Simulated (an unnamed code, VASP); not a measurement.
Al in VASP and in the unnamed code

```xyz
1
Lattice="0.0000 2.0248 2.0248 2.0248 0.0000 2.0248 2.0248 2.0248 0.0000" Properties=species:S:1:pos:R:3 pbc="T T T"
Al    0.0000    0.0000    0.0000
```

Alike in both runs: task single point; functional PBEsol; k mesh 14 × 14 × 14; occupations methfessel-paxton of order 1, width 0.05 eV; no spin polarisation.

|  | VASP | unnamed code |
| --- | --- | --- |
| version | VASP 6.6.1 | unnamed code |
| potentials or method | VASP PAW PBE potentials, release 64 (Al), cutoff 500 eV | plane waves, PAW |
| valence electrons in the cell | 3 | 3 |

|  | VASP | unnamed code | unnamed code less VASP |
| --- | --- | --- | --- |
| pressure (GPa) | -2.2 | -2.3 | -0.06 |

VASP's potentials were made for PBE, not for PBEsol.
